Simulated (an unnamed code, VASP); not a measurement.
Si5CN8: VASP beside the unnamed code

```
Si C N
1.0
     7.42355    0.00000    0.02905
     0.00000    2.85082    0.00000
    -3.68663    0.00000    6.41017
Si C N
5 1 8
Direct
  0.58981 0.50000 0.82764
  0.82236 0.00000 0.23304
  0.78516 0.00000 0.60377
  0.22635 0.50000 0.40801
  0.39656 0.00000 0.15885
  0.19415 0.50000 0.77467
  0.32087 0.50000 0.67572
  0.65975 0.00000 0.33295
  0.70854 0.50000 0.67825
  0.66280 0.00000 0.97053
  0.05513 0.00000 0.70930
  0.96512 0.50000 0.29733
  0.29689 0.00000 0.32791
  0.31652 0.50000 0.00203
```

Alike in both runs: task single point; functional PBE0; k mesh 2 × 6 × 2; no spin polarisation.

```csv
,VASP,unnamed code
version,VASP 6.6.1,unnamed code
potentials or method,"VASP PAW PBE potentials, release 64 (Si, C, N)","plane waves, PAW"
plane-wave cutoff (eV),520,420
occupations,"gaussian, width 0.01 eV",fixed
valence electrons in the cell,64,64
```

|  | VASP | unnamed code | unnamed code less VASP |
| --- | --- | --- | --- |
| gap on the k mesh at the Fermi level (eV) | 4.22 | 4.20 | -0.019 |
| pressure (GPa) | -2.1 | -1.6 | +0.51 |
| rms of the force components (eV/Å) | 0.076 | 0.083 | +0.0064 |

The unnamed code's warnings: stress exchange threshold loose, stress scf threshold loose.

The k mesh is coarse, so the values compare programs but aren't converged.

How long it took:

|  | VASP | unnamed code |
| --- | --- | --- |
| wall time | not given | 92 s |
| run on | 4 cores (one MPI rank each) | 2 threads |
| processor | virtual AMD Turin | AMD EPYC 7R13 (Zen 3) |
| GPUs | none | 1 NVIDIA H100 GPU |
| launch command | `mpirun -np 4 vasp_std > vasp.out` | not recorded |

Each time is that of a single run on a host shared with other jobs, which can slow it. A run may also have computed things that aren't shown. The unnamed code was a development build. These times show the scale of the cost.
